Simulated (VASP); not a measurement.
# GaSb3 (Fm-3m) in VASP: relaxation of cell and atoms with PBE

Aim: the relaxation of cell and atoms of GaSb3 with PBE.

All numbers are computed with VASP 6.6.1; they aren't measurements. Logs are shortened: lines on timing, memory, paths and dates and some standing lists are left out, and cuts for length are marked.

## Step 1: The cell of the first run

Symmetry: Fm-3m, No. 225, cubic system. Conventional cell: a = 7.725 Å, b = 7.725 Å, c = 7.725 Å, α = 90.00°, β = 90.00°, γ = 90.00°. Within 4.4 Å of Ga (site symmetry m-3m) lie 14 Sb at 3.35 to 3.86 Å. Within 4.4 Å of Sb (site symmetry m-3m) lie 8 Sb at 3.35 Å and 6 Ga at 3.86 Å. Within 4.4 Å of Sb (site symmetry -43m) lie 4 Ga at 3.35 Å and 10 Sb at 3.35 to 3.86 Å.

The cell was generated, and may not be a known phase.

## Step 2: Relaxation of cell and atoms, PBE

Contents of INCAR:

```
PREC = Accurate
ENCUT = 500
EDIFF = 1E-7
ISMEAR = 0
SIGMA = 0.2
LREAL = F
LASPH = T
NELM = 120
ALGO = Normal
ISIF = 3
LWAVE = F
LCHARG = F
GGA = PE
IBRION = 2
NSW = 36
EDIFFG = -0.08
GGA_COMPAT = F
NELMIN = 4
```

Contents of KPOINTS:

```
regular mesh
0
Gamma
  5 5 5
```

Contents of POSCAR:

```
GaSb3
1.0
    0.0000000000      3.8626518100      3.8626518100
    3.8626518100      0.0000000000      3.8626518100
    3.8626518100      3.8626518100      0.0000000000
Ga Sb
1 3
Direct
    0.0000000000      0.0000000000      0.0000000000
    0.5000000000      0.5000000000      0.5000000000
    0.2500000000      0.2500000000      0.2500000000
    0.7500000000      0.7500000000      0.7500000000
```

Potentials or basis: VASP PAW PBE potentials, release 64 (Ga_d, Sb).

Started as:

```console
> cat potpaw_PBE.64/Ga_d/POTCAR potpaw_PBE.64/Sb/POTCAR > POTCAR
> mpirun -np 1 vasp_std > vasp.out
```

OUTCAR:

```text
PREC = Accurate
   ENCUT = 500
   EDIFF = 1E-7
   ISMEAR = 0
   LREAL = F
   LASPH = T
   NELM = 120
   ISIF = 3
   GGA = PE
   IBRION = 2
   NSW = 36
   EDIFFG = -0.08
   NELMIN = 4

 ion  position               nearest neighbor table
   1  0.000  0.000  0.000-   4 3.35   4 3.35   4 3.35   3 3.35   4 3.35   3 3.35   3 3.35   3 3.35

   2  0.500  0.500  0.500-   3 3.35   3 3.35   3 3.35   3 3.35   4 3.35   4 3.35   4 3.35   4 3.35

   3  0.250  0.250  0.250-   1 3.35   1 3.35   1 3.35   1 3.35   2 3.35   2 3.35   2 3.35   2 3.35

   4  0.750  0.750  0.750-   2 3.35   2 3.35   2 3.35   1 3.35   2 3.35   1 3.35   1 3.35   1 3.35

  LATTYP: Found a face centered cubic cell.
 ALAT       =     7.7253036200

  Lattice vectors:

 A1 = (   0.0000000000,   3.8626518100,   3.8626518100)
 A2 = (   3.8626518100,   0.0000000000,   3.8626518100)
 A3 = (   3.8626518100,   3.8626518100,   0.0000000000)

Analysis of symmetry for initial positions (statically):
=====================================================================
 Subroutine PRICEL returns:
 Original cell was already a primitive cell.

 Routine SETGRP: Setting up the symmetry group for a
 face centered cubic supercell.

 Subroutine GETGRP returns: Found 48 space group operations
 (whereof 48 operations were pure point group operations)
 out of a pool of 48 trial point group operations.

The static configuration has the point symmetry O_h .

Analysis of symmetry for dynamics (positions and initial velocities):
=====================================================================
 Subroutine PRICEL returns:
 Original cell was already a primitive cell.

 Routine SETGRP: Setting up the symmetry group for a
 face centered cubic supercell.

 Subroutine GETGRP returns: Found 48 space group operations
 (whereof 48 operations were pure point group operations)
 out of a pool of 48 trial point group operations.

The dynamic configuration has the point symmetry O_h .

 Subroutine INISYM returns: Found 48 space group operations
 (whereof 48 operations are pure point group operations),
 and found     1 'primitive' translations

----------------------------------------------------------------------------------------

                                     Primitive cell

  volume of cell :     115.2621

  direct lattice vectors                    reciprocal lattice vectors
     0.000000000  3.862651810  3.862651810    -0.129444751  0.129444751  0.129444751
     3.862651810  0.000000000  3.862651810     0.129444751 -0.129444751  0.129444751
     3.862651810  3.862651810  0.000000000     0.129444751  0.129444751 -0.129444751

  length of vectors
     5.462614576  5.462614576  5.462614576     0.224204885  0.224204885  0.224204885

  position of ions in fractional coordinates (direct lattice)
     0.000000000  0.000000000  0.000000000
     0.500000000  0.500000000  0.500000000
     0.250000000  0.250000000  0.250000000
     0.750000000  0.750000000  0.750000000

  ion indices of the primitive-cell ions
   primitive index   ion index
                 1           1
                 2           2
                 3           3
                 4           4

----------------------------------------------------------------------------------------

 KPOINTS: regular mesh

Automatic generation of k-mesh.
 Grid dimensions read from file:
 generate k-points for:    5    5    5

 Generating k-lattice:
[... 61 lines left out ...]
   EFERMI =   0.00;   METHOD = LEGACY
   ISMEAR =     0;   SIGMA  =   0.20  broadening in eV -4-tet -1-fermi 0-gaus
   EFERMI_NEDOS =   21; number of points for ismear=-14 and -15
   IALGO  =     38    algorithm
   IMIX   =      4    mixing-type and parameters
     AMIX     =   0.40;   BMIX     =  1.00
     AMIX_MAG =   1.60;   BMIX_MAG =  1.00
  volume/ion in A,a.u.               =      28.82       194.46
  Fermi-wavevector in a.u.,A,eV,Ry     =   1.021485  1.930327 14.196746  1.043431
  Thomas-Fermi vector in A             =   2.155112
   LORBIT       =      0    0 simple, 1 ext, 2 COOP (PROOUT), +10 PAW based schemes
   GGA     = PE    functional components
   LHFCALC =     F    Hartree Fock is set to
   AEXX    =    0.0000 exact exchange contribution
   IVDW    =     0    specifies the selected vdW correction
   LEPSILON=     F    determine dielectric tensor
   LRPA    =     F    only Hartree local field effects (RPA)
 conjugate gradient relaxation of ions
 non-spin polarized calculation
 Gauss-broadening in eV      SIGMA  =   0.20
  energy-cutoff  :      500.00
  volume of cell :      115.26
 maximum number of plane-waves:      2944
   NGX = 19   NGY = 19   NGZ = 19

--------------------------------------- Ionic step        1  -------------------------------------------

 number of electron      28.0000005 magnetization

 Free energy of the ion-electron system (eV)
  ---------------------------------------------------
  ext. energy  EPLUGINS =         0.00000000
  ---------------------------------------------------
  free energy    TOTEN  =       -14.46876228 eV

  energy without entropy =      -14.42562100  energy(sigma->0) =      -14.44719164

 E-fermi :   6.0543     XC(G=0):  -9.7311

 val. band max:        5.9631322597   @ k =  -0.2000   0.2000   0.0000
 cond. band min:       6.0723475912   @ k =   0.2000   0.0000   0.0000
 fundamental gap:      0.1092153314
 Fermi energy:         6.0542506980

 k-point     1 :       0.0000    0.0000    0.0000
  band No.  band energies     occupation
      1      -8.4666      2.00000
      2      -8.4666      2.00000
      3      -8.4666      2.00000
      4      -8.4580      2.00000
      5      -8.4580      2.00000
      6      -5.4409      2.00000
[... 187 lines left out ...]
      5      -8.4580      2.00000
      6      -3.7525      2.00000
[... 10 lines left out ...]
     17       8.3568      0.00000
     18       8.7687      0.00000

------------------------ aborting loop because EDIFF is reached ----------------------------------------

  FORCE on cell =-STRESS in cart. coord.  units (eV):
  Direction    XX          YY          ZZ          XY          YZ          ZX
  --------------------------------------------------------------------------------------
  -------------------------------------------------------------------------------------
  Total       -3.2898702     -3.2898702     -3.2898702      0.0000000      0.0000000     -0.0000000
  in kB      -45.7301543    -45.7301543    -45.7301543      0.0000000      0.0000000     -0.0000000
  external PRESSURE =     -45.7301543 kB  Pullay stress =       0.0000000 kB

 VOLUME and BASIS-vectors are now :
 -----------------------------------------------------------------------------
  energy-cutoff  :      500.00
  volume of cell :      115.26
      direct lattice vectors                 reciprocal lattice vectors
     0.000000000  3.862651810  3.862651810    -0.129444751  0.129444751  0.129444751
     3.862651810  0.000000000  3.862651810     0.129444751 -0.129444751  0.129444751
     3.862651810  3.862651810  0.000000000     0.129444751  0.129444751 -0.129444751

 POSITION                                       TOTAL-FORCE (eV/Angst)
 -----------------------------------------------------------------------------------
      0.00000      0.00000      0.00000        -0.000000     -0.000000     -0.000000
      3.86265      3.86265      3.86265        -0.000000     -0.000000     -0.000000
      1.93133      1.93133      1.93133         0.000000      0.000000      0.000000
      5.79398      5.79398      5.79398        -0.000000     -0.000000      0.000000
 -----------------------------------------------------------------------------------
    total drift:                               -0.000000      0.000000      0.000000

  FREE ENERGIE OF THE ION-ELECTRON SYSTEM (eV)
  ---------------------------------------------------
  free  energy   TOTEN  =       -14.4687622793 eV

  energy  without entropy=      -14.4256209969  energy(sigma->0) =      -14.44719164

--------------------------------------- Ionic step        2  -------------------------------------------

 number of electron      28.0000014 magnetization

 Free energy of the ion-electron system (eV)
  ---------------------------------------------------
  ext. energy  EPLUGINS =         0.00000000
  ---------------------------------------------------
  free energy    TOTEN  =       -14.66762056 eV

  energy without entropy =      -14.63340605  energy(sigma->0) =      -14.65051331

 E-fermi :   7.3720     XC(G=0): -10.2663

 val. band max:        7.2746680935   @ k =  -0.2000   0.2000   0.0000
 cond. band min:       7.5549662928   @ k =   0.4000   0.4000   0.0000
 fundamental gap:      0.2802981992
 Fermi energy:         7.3720223904

 k-point     1 :       0.0000    0.0000    0.0000
  band No.  band energies     occupation
      1      -7.0821      2.00000
      2      -7.0821      2.00000
      3      -7.0821      2.00000
      4      -7.0687      2.00000
      5      -7.0687      2.00000
      6      -4.9080      2.00000
[... 187 lines left out ...]
      5      -7.0687      2.00000
      6      -2.9433      2.00000
[... 10 lines left out ...]
     17      10.0628      0.00000
     18      10.5141      0.00000

------------------------ aborting loop because EDIFF is reached ----------------------------------------

  FORCE on cell =-STRESS in cart. coord.  units (eV):
  Direction    XX          YY          ZZ          XY          YZ          ZX
  --------------------------------------------------------------------------------------
  -------------------------------------------------------------------------------------
  Total        0.1911163      0.1911163      0.1911163     -0.0000000     -0.0000000      0.0000000
  in kB        2.9996523      2.9996523      2.9996523     -0.0000000     -0.0000000      0.0000000
  external PRESSURE =       2.9996523 kB  Pullay stress =       0.0000000 kB

 VOLUME and BASIS-vectors are now :
 -----------------------------------------------------------------------------
  energy-cutoff  :      500.00
  volume of cell :      102.08
      direct lattice vectors                 reciprocal lattice vectors
    -0.000000000  3.709389443  3.709389443    -0.134793072  0.134793072  0.134793072
     3.709389443  0.000000000  3.709389443     0.134793072 -0.134793072  0.134793072
     3.709389443  3.709389443  0.000000000     0.134793072  0.134793072 -0.134793072

 POSITION                                       TOTAL-FORCE (eV/Angst)
 -----------------------------------------------------------------------------------
      7.41878      7.41878      7.41878         0.000000     -0.000000     -0.000000
      3.70939      3.70939      3.70939         0.000000     -0.000000     -0.000000
      1.85469      1.85469      1.85469         0.000000      0.000000      0.000000
      5.56408      5.56408      5.56408        -0.000000     -0.000000     -0.000000
 -----------------------------------------------------------------------------------
    total drift:                               -0.000000     -0.000000      0.000000

  FREE ENERGIE OF THE ION-ELECTRON SYSTEM (eV)
  ---------------------------------------------------
  free  energy   TOTEN  =       -14.6676205631 eV

  energy  without entropy=      -14.6334060484  energy(sigma->0) =      -14.65051331

 reached required accuracy - stopping structural energy minimisation
```

It took 68 s on 1 thread of Intel Xeon 8481C, shared host; peak memory 0.25 GiB.

Results:

| Item | Value |
| --- | --- |
| Free energy | -14.6676 eV |
| Relaxed volume | 25.52 Å³/atom |
| Relaxed cell | a = 5.246 Å, b = 5.246 Å, c = 5.246 Å, α = 60.00°, β = 60.00°, γ = 60.00° |
| Space group after relaxing (to 0.1 Å) | Fm-3m (No. 225) |
| Energy gained by relaxing | 49.7 meV/atom |
| Ionic steps | 2 |
| Pressure after relaxing | 0.3 GPa |

The path:
```tsv
step	energy change (eV)	largest force (eV/Å)	pressure (GPa)	volume (Å³)
1	0.0000	0.0000	-4.57	115.26
2	-0.1989	0.0000	0.30	102.08
```

Final structure:
```
Ga Sb
1.0
     0.00000    3.70939    3.70939
     3.70939    0.00000    3.70939
     3.70939    3.70939    0.00000
Ga Sb
1 3
Direct
  0.00000 0.00000 0.00000
  0.50000 0.50000 0.50000
  0.25000 0.25000 0.25000
  0.75000 0.75000 0.75000
```

Caveat: the highest band is partly filled, so the run has too few bands; spin-orbit coupling is left out, which moves the levels of the heavy elements.
